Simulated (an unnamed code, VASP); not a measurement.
**Two plane-wave programs on P**

Contents of INCAR:

```
PREC = Accurate
ENCUT = 600
EDIFF = 1E-6
ISMEAR = 0
SIGMA = 0.1
LREAL = F
LASPH = T
NELM = 80
ALGO = Normal
ISIF = 3
LWAVE = F
LCHARG = F
GGA = PE
IBRION = 2
NSW = 100
EDIFFG = -0.01
```

KPOINTS

```
regular mesh
0
Gamma
  8 8 6
```

File POSCAR:

```
P
1.0
    3.0396057331     -3.9916738972      0.0000000000
    3.0396057331      3.9916738972      0.0000000000
    0.0000000000      0.0000000000      6.1700741937
P
6
Direct
    0.6153048624      0.3846951376      0.2417987323
    0.8846951376      0.1153048624      0.2417987323
    0.3846951376      0.6153048624      0.7582012677
    0.1153048624      0.8846951376      0.7582012677
    0.7500000000      0.7500000000      0.0000000000
    0.2500000000      0.2500000000      0.0000000000
```

Input for the unnamed code:

```yaml
crystal:
  lattice:
    - [3.0396057331, -3.9916738972, 0.0]
    - [3.0396057331, 3.9916738972, 0.0]
    - [0.0, 0.0, 6.1700741937]
  atoms:
    - { symbol: P, position: [0.6153048624, 0.3846951376, 0.2417987323] }
    - { symbol: P, position: [0.8846951376, 0.1153048624, 0.2417987323] }
    - { symbol: P, position: [0.3846951376, 0.6153048624, 0.7582012677] }
    - { symbol: P, position: [0.1153048624, 0.8846951376, 0.7582012677] }
    - { symbol: P, position: [0.75, 0.75, 0.0] }
    - { symbol: P, position: [0.25, 0.25, 0.0] }
basis:
  ecutwfc: 420
kpoints:
  mp_grid: { grid: [8, 8, 6] }
hamiltonian:
  xc: pbe
scf:
  occupations: { method: gaussian, width: 0.1 }
output:
  forces: true
  stress: true
  eigenvalues: true
relax:
  adjacent_minimum: "off"
  f_tol: 0.01
  max_steps: 80
  cell: { stress_tol: 0.05 }
```

Alike in both runs: task relaxation of cell and atoms; functional PBE; k mesh 8 × 8 × 6; occupations gaussian, width 0.1 eV; no spin polarisation.

|  | VASP | unnamed code |
| --- | --- | --- |
| version | VASP 6.6.1 | unnamed code |
| potentials or method | VASP PAW PBE potentials, release 64 (P) | scalar-relativistic, plane waves, PAW |
| plane-wave cutoff (eV) | 600 | 420 |
| valence electrons in the cell | 30 | 30 |

|  | VASP | unnamed code | unnamed code less VASP |
| --- | --- | --- | --- |
| gap on the k mesh at the Fermi level, each at its own relaxed structure (eV) | none | none | - |
| relaxed volume (Å³/atom) | 24.86 | 24.95 | +0.095 |
| relaxed length of the cell vector where the two differ most in proportion (Å) | 6.162 | 6.170 | +0.0078 |

A gap of «none» marks a metal or a gap that the smearing closes.

Time and hardware:

- unnamed code: 25 s of wall time on 1 thread of an Intel Xeon Platinum 8488C (Sapphire Rapids), started by `dft run input.yaml --threads 1 --pin off --max-ram 2560MiB --backend cpu --events-out ev --progress --plain --runs-dir out`.

Each time is that of a single run on a shared host, so it is rough. The unnamed code's time covers its whole relaxation, of 2 steps. The unnamed code was a development build.
